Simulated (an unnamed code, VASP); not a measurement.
**Nb2N: VASP beside the unnamed code**

```
CELL_PARAMETERS angstrom
3.11500 0.00000 0.00000
-1.55750 2.69767 0.00000
0.00000 0.00000 30.00000
ATOMIC_POSITIONS crystal
Nb 0.33333 0.66667 0.53677
Nb 0.66667 0.33333 0.46323
N 0.00000 0.00000 0.50000
```

Alike in both runs: task single point; functional PBE; dispersion D3(BJ); k mesh 15 × 15 × 1; occupations gaussian, width 0.1 eV; no spin polarisation.

|  | VASP | unnamed code |
| --- | --- | --- |
| version | VASP 6.6.1 | unnamed code |
| potentials or method | VASP PAW PBE potentials, release 64 (Nb_sv, N), cutoff 520 eV | scalar-relativistic, plane waves, PAW |
| valence electrons in the cell | 31 | 31 |

|  | VASP | unnamed code | unnamed code less VASP |
| --- | --- | --- | --- |
| gap on the k mesh at the Fermi level (eV) | none | none | - |
| rms of the force components (eV/Å) | 0.348 | 0.356 | +0.0081 |

Atom by atom the forces differ by 0.008 eV/Å (rms over components). A gap of «none» marks a metal or a gap that the smearing closes. The unnamed code's warnings: xc potential rough in thin density.

Time and hardware:

|  | VASP | unnamed code |
| --- | --- | --- |
| wall time | not given | 10 s |
| run on | 1 core | 1 thread |
| processor | Intel Xeon 8259CL | Arm Neoverse V2 |
| launch command | `mpirun -np 1 vasp_std > vasp.out` | `dft run input.yaml --threads 1 --pin off --max-ram 3072MiB --backend cpu --events-out ev --progress --plain --runs-dir out` |

Each run was timed once on a host shared with other jobs, which can slow it. A run may also have computed things that aren't shown. The unnamed code was a development build.
